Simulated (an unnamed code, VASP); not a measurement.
One calculation of Cu, two programs

Contents of INCAR:

```
SYSTEM = Cu
PREC     = Accurate       ! precision mode
ENCUT    = 520            ! plane-wave cutoff, eV
EDIFF    = 1E-7           ! SCF threshold, eV
ISMEAR   = 0              ! smearing method
SIGMA    = 0.15           ! smearing width, eV
LREAL    = .False.        ! projectors in reciprocal space
LASPH    = .True.         ! aspherical terms in the spheres
NELM     = 100            ! most SCF steps
ALGO     = Fast           ! electronic algorithm
ISIF     = 2              ! what is computed and relaxed
LWAVE    = .False.        ! write WAVECAR
LCHARG   = .False.        ! write CHGCAR
GGA      = PS             ! functional
NBANDS   = 18             ! bands
```

Contents of KPOINTS:

```
Automatic mesh
0
Gamma
  22 22 20
  0 0 0
```

POSCAR

```
Cu
1.0
    1.2281896476     -4.1672270603      0.0000000000
    1.2281896476      4.1672270603      0.0000000000
    0.0000000000      0.0000000000      2.5970345995
Cu
2
Direct
    0.1338543804      0.8661456196      0.2500000000
    0.8661456196      0.1338543804      0.7500000000
```

Input for the unnamed code:

```yaml
crystal:
  lattice:
    - [1.2281896476, -4.1672270603, 0.0]
    - [1.2281896476, 4.1672270603, 0.0]
    - [0.0, 0.0, 2.5970345995]
  atoms:
    - { symbol: Cu, position: [0.1338543804, 0.8661456196, 0.25] }
    - { symbol: Cu, position: [0.8661456196, 0.1338543804, 0.75] }
basis:
  ecutwfc: 520.0
kpoints:
  mp_grid: { grid: [22, 22, 20] }
hamiltonian:
  xc: pbesol
  pseudopotentials: { kind: paw, paw: { folder: soft_1 } }
scf:
  occupations: { method: gaussian, width: 0.15 }
output:
  forces: true
  stress: true
  eigenvalues: true
```

Change from the starting cell: volume 13.292 Å^3 an atom, stretch along a over the lengths across it, relative to the relaxed cell 0.9607.

Alike in both runs: task single point; functional PBEsol; k mesh 22 × 22 × 20; occupations gaussian, width 0.15 eV; no spin polarisation.

```csv
,VASP,unnamed code
version,VASP 6.6.1,unnamed code
potentials or method,"VASP PAW PBE potentials, release 64 (Cu)","scalar-relativistic, plane waves, PAW"
plane-wave cutoff (eV),520,520
valence electrons in the cell,22,38
```

```csv
,VASP,unnamed code,unnamed code less VASP
gap on the k mesh at the Fermi level (eV),none,none,-
pressure (GPa),-12.2,-13.0,-0.71
"traceless stress, the component that is largest in VASP (GPa)",5.47,5.55,+0.074
rms of the force components (eV/Å),0.034,0.037,+0.0030
```

VASP's potentials were made for PBE, not for PBEsol, and the unnamed code warns of the same on its side. Atom by atom the forces differ by 0.003 eV/Å (rms over components). A gap of «none» marks a metal or a gap that the smearing closes. The functional is the same, so the differences come from potentials, cutoffs and numerics. VASP's potentials hold 22 valence electrons a cell and the unnamed code's 38, so a difference there can come from the potentials and not from the codes.

Time and hardware:

|  | unnamed code | VASP |
| --- | --- | --- |
| wall time | 65 s | not given |
| run on | 2 threads | 1 core |
| processor | Arm Neoverse N1 | Intel Xeon Platinum 8488C (Sapphire Rapids) |
| launch command | `dft run input.yaml --threads 2 --pin off --max-ram 4096MiB --backend cpu --events-out ev --progress --plain --runs-dir out` | `mpirun -np 1 vasp_std > vasp.out` |

Each run was timed once on a shared host, so it is rough. A time includes anything else that the run computed. The unnamed code was a development build. These times show the scale of the cost.
